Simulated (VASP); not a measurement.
Here is a VASP 6.6.1 calculation.

File INCAR:

```
ALGO = Normal
EDIFF = 1E-6
ENCUT = 600
GGA = CA
GGA_COMPAT = F
ISIF = 2
ISMEAR = 0
LASPH = T
LCHARG = F
LREAL = F
LWAVE = F
NBANDS = 25
NELM = 120
PREC = Accurate
SIGMA = 0.05
```

KPOINTS

```
k-points
0
Gamma
  6 6 8
```

Contents of POSCAR:

```
SiO2
1.0
    4.1548619926      0.0000000000      0.0000000000
    0.0000000000      4.1548619926      0.0000000000
    0.0000000000      0.0000000000      2.6614337312
Si O
2 4
Direct
    0.5000000000      0.5000000000      0.5000000000
    0.0000000000      0.0000000000      0.0000000000
    0.6944352006      0.6106779060     -0.1307565903
    0.1944352006      0.8055647994      0.5000000000
    0.3055647994      0.3055647994      0.0000000000
    0.8055647994      0.1944352006      0.5000000000
```

Potentials or basis: VASP PAW LDA potentials, release 64 (Si, O).

Command:

```bash
$ cat potpaw_LDA.64/Si/POTCAR potpaw_LDA.64/O/POTCAR > POTCAR
$ mpirun -np 1 vasp_std > vasp.out
```

Predict the band gap on the k mesh.

5.09 eV.

What does it give for the pressure?

36.2 GPa.

Predict the largest force.

24.265 eV/Å.

Stress tensor (GPa, compression positive):
```
42.37 19.39 30.46
19.39 28.67 21.85
30.46 21.85 37.59
```

Caveat: the cell differs from its parent crystal (atom 3 (O) moved by -0.348 Å along [0 1 0] and -0.348 Å along [0 0 1]); the cell stands under pressure; forces of over 1 eV/Å act on the atoms, so gaps and moduli don't describe the material at rest. A k mesh can miss the band edges.

The LDA single point behind this (6 atoms in its input) took 3.5 min on one MPI rank of Intel Xeon 8259CL. The host was shared with other jobs.
